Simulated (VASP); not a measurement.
Set up this calculation in VASP 6.6.1, as the native input.

* Task: single point
* Functional: PBEsol
* Potentials or basis: VASP PAW PBE potentials, release 64 (Ga_d, P, As)
* Cutoff: 500 eV
* k mesh: 12 × 12 × 12
* Occupations: gaussian, width 0.05 eV
* Spin: no spin polarisation
* Dipole correction: no
* Further INCAR settings: ALGO = Normal; EDIFF = 1e-06; NBANDS = 26

The structure of Ga2AsP lies in POSCAR:

```
Ga2AsP
1.0
    2.0633649099      1.1912842862      6.0964016289
   -2.0633649099      1.1912842862      6.0964016289
    0.0000000000     -2.3825685724      6.0964016289
Ga P As
2 1 1
Direct
    0.9975557000      0.9975557000      0.9975557000
    0.5024910400      0.5024910400      0.5024910400
    0.6250197800      0.6250197800      0.6250197800
    0.1249334700      0.1249334700      0.1249334700
```

This cell differs from its parent crystal: strain +0.050 along x and y, -0.050 along z.

The input as run:

INCAR

```
PREC = Accurate ; ENCUT = 500
EDIFF = 1E-6 ; ISMEAR = 0
SIGMA = 0.05 ; LREAL = False
LASPH = True ; NELM = 120
ALGO = Normal ; ISIF = 2
LWAVE = False ; LCHARG = False
GGA = PS ; NBANDS = 26
GGA_COMPAT = False
```

KPOINTS

```
Automatic mesh
0
Gamma
  12 12 12
```

Potentials or basis: VASP PAW PBE potentials, release 64 (Ga_d, P, As).

The run is started by

```bash
$ cat potpaw_PBE.64/Ga_d/POTCAR potpaw_PBE.64/P/POTCAR potpaw_PBE.64/As/POTCAR > POTCAR
$ mpirun -np 1 vasp_std > vasp.out
```

It gave:

```json
{
  "Pressure": "-2.2 GPa",
  "Largest force": "1.060 eV/Å",
  "Band gap on the k mesh": "0.38 eV"
}
```

Caveat: the cell differs from its parent crystal (strain +0.050 along x and y, -0.050 along z); the stress differs along the axes, from -8 to 8 GPa; semilocal functionals underestimate gaps, and a narrow one can read as zero; the PAW data sets were made with another functional, which shifts forces and pressure a little.

Wall time 17 min on 1 thread of Oxide Virtual Turin-like Processor, with other jobs on the host, peak memory 0.57 GiB.
